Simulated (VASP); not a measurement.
Input of a VASP 6.6.1 run:

INCAR

```
PREC = Accurate
ENCUT = 520
EDIFF = 1E-6
ISMEAR = 0
SIGMA = 0.05
LREAL = F
LASPH = T
NELM = 150
ALGO = Normal
ISIF = 2
LWAVE = F
LCHARG = F
ISPIN = 2
MAGMOM = 7.28 0
LORBIT = 11
LMAXMIX = 6
LDAU = T
LDAUTYPE = 2
LDAUL = 3 -1
LDAUU = 2 0
LDAUJ = 0 0
LDAUPRINT = 1
GGA = CA
NBANDS = 23
```

Contents of KPOINTS:

```
regular mesh
0
Gamma
  6 6 6
```

Contents of POSCAR:

```
CmSe
1.0
    0.0000000000      3.1883515957      3.1883515957
    3.1883515957      0.0000000000      3.1883515957
    3.1883515957      3.1883515957      0.0000000000
Cm Se
1 1
Direct
    0.0000000000      0.0000000000      0.0000000000
    0.2500000000      0.2500000000      0.2500000000
```

Potentials or basis: VASP PAW LDA potentials, release 64 (Cm, Se).

Launch:

```sh
$ cat potpaw_LDA.64/Cm/POTCAR potpaw_LDA.64/Se/POTCAR > POTCAR
$ mpirun -np 1 vasp_std > vasp.out
```

**Question.** Estimate the site moments.

**Answer.** Cm +6.75; Se -0.05 μB.

**Question.** What does it give for the net moment?

**Answer.** 7.05 μB per cell.

Eigenvalues of the final occupation matrices:
| site | spin | trace | eigenvalues |
| --- | --- | --- | --- |
| site 1 f | 1 | 6.90 | 0.98 0.99 0.99 0.99 0.99 0.99 0.99 |
| site 1 f | 2 | 0.16 | 0.01 0.01 0.01 0.01 0.01 0.01 0.08 |

Caveat: the magnetic or orbital state may not be the lowest; spin-orbit coupling is left out, which moves the levels of the heavy elements.

The LDA+U single point behind this (2 atoms in its input) took 80 s (wall time) on one MPI rank of Intel Xeon 6975P-C (Granite Rapids). The host was shared with other jobs, which can slow a run.
